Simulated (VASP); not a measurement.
# TiSn2Te4 (R-3m) in VASP: single point with PBE

Aim: the single point of TiSn2Te4 with PBE.

All numbers are computed with VASP 6.6.1; they aren't measurements. Logs are shortened: lines on timing, memory, paths and dates and some standing lists are left out, and cuts for length are marked.

### 1 The cell of the first run

Symmetry: R-3m, No. 166, trigonal system. The conventional cell has a = 8.969 Å, b = 8.969 Å, c = 11.565 Å, α = 90.00°, β = 90.00°, γ = 120.00°. Ti (site symmetry -3m) has 2 Sn at 3.07 Å and 6 Te at 3.23 Å within 4.0 Å. Within 3.6 Å of Sn (site symmetry 3m) lie 4 Te at 2.71 to 2.83 Å and 1 Ti at 3.07 Å. Within 3.6 Å of Te (site symmetry -3m) lie 2 Sn at 2.71 Å. Te (site symmetry 2/m) has 2 Sn at 2.83 Å and 2 Ti at 3.23 Å within 3.7 Å.

The cell was generated, and may not be a known phase.

### 2 Single point, PBE

INCAR reads:

```
ALGO = Normal
EDIFF = 1E-6
ENCUT = 500
GGA = PE
GGA_COMPAT = False
ISIF = 2
ISMEAR = 0
LASPH = True
LCHARG = True
LELF = True
LREAL = False
LVHAR = True
LWAVE = False
NBANDS = 41
NELM = 120
PREC = Accurate
SIGMA = 0.2
```

KPOINTS reads:

```
k-points
0
Gamma
  3 3 3
```

POSCAR reads:

```
TiSn2Te4
1.0
    4.4844619013      2.5891052872      3.8550558194
   -4.4844619013      2.5891052872      3.8550558194
    0.0000000000     -5.1782105704      3.8550558222
Ti Sn Te
1 2 4
Direct
    0.0000000000      0.0000000000      0.0000000000
    0.2657943875      0.2657943875      0.2657943875
    0.7342056125      0.7342056125      0.7342056125
    0.5000000000      0.5000000000      0.5000000000
    0.0000000000      0.0000000000      0.5000000000
    0.5000000000      0.0000000000      0.0000000000
    0.0000000000      0.5000000000      0.0000000000
```

Potentials or basis: VASP PAW PBE potentials, release 64 (Ti_sv, Sn_d, Te).

Run with:

```
cat potpaw_PBE.64/Ti_sv/POTCAR potpaw_PBE.64/Sn_d/POTCAR potpaw_PBE.64/Te/POTCAR > POTCAR
mpirun -np 1 vasp_std > vasp.out
```

OUTCAR:

```text
EDIFF = 1E-6
   ENCUT = 500
   GGA = PE
   ISIF = 2
   ISMEAR = 0
   LASPH = True
   LREAL = False
   NELM = 120
   PREC = Accurate

 ion  position               nearest neighbor table
   1  0.000  0.000  0.000-   2 3.07   3 3.07   6 3.23   7 3.23   7 3.23   6 3.23   5 3.23   5 3.23

   2  0.266  0.266  0.266-   4 2.71   5 2.83   6 2.83   7 2.83   1 3.07
   3  0.734  0.734  0.734-   4 2.71   5 2.83   6 2.83   7 2.83   1 3.07
   4  0.500  0.500  0.500-   2 2.71   3 2.71
   5  0.000  0.000  0.500-   2 2.83   3 2.83   1 3.23   1 3.23
   6  0.500  0.000  0.000-   2 2.83   3 2.83   1 3.23   1 3.23
   7  0.000  0.500  0.000-   2 2.83   3 2.83   1 3.23   1 3.23

  LATTYP: Found a trigonal (rhomboedric) cell.
 ALAT       =     6.4556425012
 COS(alpha) =     0.0349013040

  Lattice vectors:

 A1 = (   4.4844619013,   2.5891052872,   3.8550558194)
 A2 = (  -4.4844619013,   2.5891052872,   3.8550558194)
 A3 = (   0.0000000000,  -5.1782105704,   3.8550558222)

Analysis of symmetry for initial positions (statically):
=====================================================================
 Subroutine PRICEL returns:
 Original cell was already a primitive cell.

 Routine SETGRP: Setting up the symmetry group for a
 trigonal (rhombohedral) supercell.

 Subroutine GETGRP returns: Found 12 space group operations
 (whereof 12 operations were pure point group operations)
 out of a pool of 12 trial point group operations.

The static configuration has the point symmetry D_3d.

Analysis of symmetry for dynamics (positions and initial velocities):
=====================================================================
 Subroutine PRICEL returns:
 Original cell was already a primitive cell.

 Routine SETGRP: Setting up the symmetry group for a
 trigonal (rhombohedral) supercell.

 Subroutine GETGRP returns: Found 12 space group operations
 (whereof 12 operations were pure point group operations)
 out of a pool of 12 trial point group operations.

The dynamic configuration has the point symmetry D_3d.

 Subroutine INISYM returns: Found 12 space group operations
 (whereof 12 operations are pure point group operations),
 and found     1 'primitive' translations

----------------------------------------------------------------------------------------

                                     Primitive cell

  volume of cell :     268.5604

  direct lattice vectors                    reciprocal lattice vectors
     4.484461901  2.589105287  3.855055819     0.111496097  0.064372302  0.086466539
    -4.484461901  2.589105287  3.855055819    -0.111496097  0.064372302  0.086466539
     0.000000000 -5.178210570  3.855055822     0.000000000 -0.128744603  0.086466539

  length of vectors
     6.455642501  6.455642501  6.455642501     0.155085896  0.155085896  0.155085896

  position of ions in fractional coordinates (direct lattice)
     0.000000000  0.000000000  0.000000000
     0.265794388  0.265794388  0.265794388
     0.734205612  0.734205612  0.734205612
     0.500000000  0.500000000  0.500000000
     0.000000000  0.000000000  0.500000000
     0.500000000  0.000000000  1.000000000
     0.000000000  0.500000000  1.000000000

  ion indices of the primitive-cell ions
   primitive index   ion index
                 1           1
                 2           2
                 3           3
                 4           4
                 5           5
                 6           6
                 7           7

----------------------------------------------------------------------------------------

 KPOINTS: k-points

Automatic generation of k-mesh.
 Grid dimensions read from file:
 generate k-points for:    3    3    3

 Generating k-lattice:

  Cartesian coordinates                     Fractional coordinates (reciprocal lattice)
     0.037165366  0.021457434  0.028822180     0.333333333  0.000000000  0.000000000
    -0.037165366  0.021457434  0.028822180     0.000000000  0.333333333  0.000000000
     0.000000000 -0.042914868  0.028822180     0.000000000  0.000000000  0.333333333

  Length of vectors
     0.051695299  0.051695299  0.051695299

  Shift w.r.t. Gamma in fractional coordinates (k-lattice)
     0.000000000  0.000000000  0.000000000

 Subroutine IBZKPT returns following result:
 ===========================================

 Found      6 irreducible k-points:

 Following reciprocal coordinates:
            Coordinates               Weight
  0.000000  0.000000  0.000000      1.000000
  0.333333  0.000000 -0.000000      6.000000
  0.333333  0.333333 -0.000000      6.000000
 -0.333333  0.333333  0.000000      6.000000
  0.333333  0.333333  0.333333      2.000000
 -0.333333  0.333333  0.333333      6.000000
   k-points           NKPTS =      6   k-points in BZ     NKDIM =      6   number of bands    NBANDS=     41
   number of dos      NEDOS =    301   number of ions     NIONS =      7
   total plane-waves  NPLWV = 110592
   dimension x,y,z NGX =    48 NGY =   48 NGZ =   48
   dimension x,y,z NGXF=    96 NGYF=   96 NGZF=   96
   ions per type =               1   2   4
   NGX,Y,Z   is equivalent  to a cutoff of  12.36, 12.36, 12.36 a.u.
   NGXF,Y,Z  is equivalent  to a cutoff of  24.72, 24.72, 24.72 a.u.
 SYSTEM =  unknown system
   PREC   = accura    normal or accurate (medium, high low for compatibility)
   ISTART =      0    job   : 0-new  1-cont  2-samecut
   ICHARG =      2    charge: 1-file 2-atom 10-const
   ISPIN  =      1    spin polarized calculation?
   LNONCOLLINEAR =      F non collinear calculations
   LSORBIT =      F    spin-orbit coupling
   LASPH  =      T    aspherical Exc in radial PAW
   ENCUT  =  500.0 eV  36.75 Ry    6.06 a.u.  11.77 11.77 11.77*2*pi/ulx,y,z
   NELM   =    120;   NELMIN=  2; NELMDL= -5     # of ELM steps
   EDIFF  = 0.1E-05   stopping-criterion for ELM
   LREAL  =      F    real-space projection
   EDIFFG = 0.1E-04   stopping-criterion for IOM
   NSW    =      0    number of steps for IOM
   IBRION =     -1    ionic relax: 0-MD 1-quasi-New 2-CG
   NFREE  =      0    steps in history (QN), initial steepest desc. (CG)
   ISIF   =      2    stress and relaxation
   ISYM   =      2    0-nonsym 1-usesym 2-fastsym
   POTIM  = 0.5000    time-step for ionic-motion
   TEBEG  =    0.0;   TEEND  =   0.0 temperature during run
   PSTRESS=    0.0 pullay stress
   NELECT =      64.0000    total number of electrons
   NUPDOWN=      -1.0000    fix difference up-down
   EMIN   =  10.00;   EMAX   =-10.00  energy-range for DOS
   EFERMI =   0.00;   METHOD = LEGACY
   ISMEAR =     0;   SIGMA  =   0.20  broadening in eV -4-tet -1-fermi 0-gaus
   EFERMI_NEDOS =   21; number of points for ismear=-14 and -15
   IALGO  =     38    algorithm
   IMIX   =      4    mixing-type and parameters
     AMIX     =   0.40;   BMIX     =  1.00
     AMIX_MAG =   1.60;   BMIX_MAG =  1.00
  volume/ion in A,a.u.               =      38.37       258.91
  Fermi-wavevector in a.u.,A,eV,Ry     =   1.014972  1.918019 14.016295  1.030169
  Thomas-Fermi vector in A             =   2.148231
   LORBIT       =      0    0 simple, 1 ext, 2 COOP (PROOUT), +10 PAW based schemes
   GGA     = PE    functional components
   LHFCALC =     F    Hartree Fock is set to
   AEXX    =    0.0000 exact exchange contribution
   IVDW    =     0    specifies the selected vdW correction
   LEPSILON=     F    determine dielectric tensor
   LRPA    =     F    only Hartree local field effects (RPA)
 non-spin polarized calculation
 Gauss-broadening in eV      SIGMA  =   0.20
  energy-cutoff  :      500.00
  volume of cell :      268.56
 maximum number of plane-waves:      6854
   NGX = 23   NGY = 23   NGZ = 23

 number of electron      63.9999983 magnetization

 Free energy of the ion-electron system (eV)
  ---------------------------------------------------
  ext. energy  EPLUGINS =         0.00000000
  ---------------------------------------------------
  free energy    TOTEN  =       -26.75428681 eV

  energy without entropy =      -26.64835032  energy(sigma->0) =      -26.70131857

 E-fermi :   3.9519     XC(G=0):  -8.2549

 val. band max:        3.8297393657   @ k =  -0.3333   0.3333   0.3333
 cond. band min:       3.9754717850   @ k =   0.3333   0.0000  -0.0000
 fundamental gap:      0.1457324194
 Fermi energy:         3.9518671513

 k-point     1 :       0.0000    0.0000    0.0000
  band No.  band energies     occupation
      1     -54.1036      2.00000
      2     -30.4544      2.00000
      3     -30.4544      2.00000
      4     -30.1522      2.00000
      5     -17.8791      2.00000
      6     -17.8791      2.00000
[... 33 lines left out ...]
     40       7.1095      0.00000
     41       7.1492      0.00000

 k-point     2 :       0.3333    0.0000   -0.0000
  band No.  band energies     occupation
      1     -54.1036      2.00000
      2     -30.4544      2.00000
      3     -30.4544      2.00000
      4     -30.1522      2.00000
      5     -17.8792      2.00000
      6     -17.8788      2.00000
[... 33 lines left out ...]
     40       6.5186      0.00000
     41       7.5883      0.00000

 k-point     3 :       0.3333    0.3333   -0.0000
  band No.  band energies     occupation
      1     -54.1036      2.00000
      2     -30.4544      2.00000
      3     -30.4544      2.00000
      4     -30.1522      2.00000
      5     -17.8794      2.00000
      6     -17.8790      2.00000
[... 33 lines left out ...]
     40       6.8425      0.00000
     41       7.7209      0.00000

 k-point     4 :      -0.3333    0.3333    0.0000
  band No.  band energies     occupation
      1     -54.1036      2.00000
      2     -30.4544      2.00000
      3     -30.4544      2.00000
      4     -30.1521      2.00000
      5     -17.8794      2.00000
      6     -17.8786      2.00000
[... 33 lines left out ...]
     40       7.0550      0.00000
     41       7.4146      0.00000

 k-point     5 :       0.3333    0.3333    0.3333
  band No.  band energies     occupation
      1     -54.1036      2.00000
      2     -30.4544      2.00000
      3     -30.4544      2.00000
      4     -30.1521      2.00000
      5     -17.8791      2.00000
      6     -17.8791      2.00000
[... 33 lines left out ...]
     40       6.8747      0.00000
     41       8.3047      0.00000

 k-point     6 :      -0.3333    0.3333    0.3333
  band No.  band energies     occupation
      1     -54.1036      2.00000
      2     -30.4544      2.00000
      3     -30.4543      2.00000
      4     -30.1521      2.00000
      5     -17.8792      2.00000
      6     -17.8791      2.00000
[... 33 lines left out ...]
     40       7.0982      0.00000
     41       7.5447      0.00000

------------------------ aborting loop because EDIFF is reached ----------------------------------------

  FORCE on cell =-STRESS in cart. coord.  units (eV):
  Direction    XX          YY          ZZ          XY          YZ          ZX
  --------------------------------------------------------------------------------------
  -------------------------------------------------------------------------------------
  Total        0.0796330      0.0796330      0.4249438      0.0000000      0.0000000     -0.0000000
  in kB        0.4750746      0.4750746      2.5351294      0.0000000      0.0000000     -0.0000000
  external PRESSURE =       1.1617595 kB  Pullay stress =       0.0000000 kB

 VOLUME and BASIS-vectors are now :
 -----------------------------------------------------------------------------
  energy-cutoff  :      500.00
  volume of cell :      268.56
      direct lattice vectors                 reciprocal lattice vectors
     4.484461901  2.589105287  3.855055819     0.111496097  0.064372302  0.086466539
    -4.484461901  2.589105287  3.855055819    -0.111496097  0.064372302  0.086466539
     0.000000000 -5.178210570  3.855055822     0.000000000 -0.128744603  0.086466539

 POSITION                                       TOTAL-FORCE (eV/Angst)
 -----------------------------------------------------------------------------------
      0.00000      0.00000      0.00000        -0.000000      0.000000      0.000000
      0.00000      0.00000      3.07396        -0.000000      0.000000      0.054799
      0.00000      0.00000      8.49121        -0.000000     -0.000000     -0.054799
      0.00000      0.00000      5.78258         0.000000     -0.000000      0.000000
      0.00000     -2.58911      1.92753        -0.000000      0.000000      0.000000
      2.24223      1.29455      1.92753         0.000000      0.000000      0.000000
     -2.24223      1.29455      1.92753         0.000000      0.000000      0.000000
 -----------------------------------------------------------------------------------
    total drift:                                0.000000     -0.000000      0.000000

  FREE ENERGIE OF THE ION-ELECTRON SYSTEM (eV)
  ---------------------------------------------------
  free  energy   TOTEN  =       -26.7542868148 eV

  energy  without entropy=      -26.6483503235  energy(sigma->0) =      -26.70131857
```

It took 66 s on 1 thread of Intel Xeon 8481C, shared host; peak memory 0.36 GiB.

Results:

```yaml
Free_energy: -26.7543 eV
Pressure: 0.1 GPa
Largest_force: 0.055 eV/Å
Band_gap_on_the_k_mesh: zero (bands 32 and 33 overlap by 0.37 eV)
```

Forces on the atoms (eV/Å):
```
Ti   0.000  0.000  0.000
Sn   0.000  0.000  0.055
Sn   0.000  0.000 -0.055
Te   0.000  0.000  0.000
Te   0.000  0.000  0.000
Te   0.000  0.000  0.000
Te   0.000  0.000  0.000
```

Levels at points of the mesh, in eV from the Fermi level:
```
           k point  band 30  band 31  band 32  band 33  band 34  band 35
(0.00, 0.00, 0.00)    -0.96    -0.39    -0.39    -0.17    -0.17     0.17
```

Caveat: spin-orbit coupling is left out, which moves the levels of the heavy elements.

The gap in the log of VASP goes by the Fermi energy; the results here count the filled bands.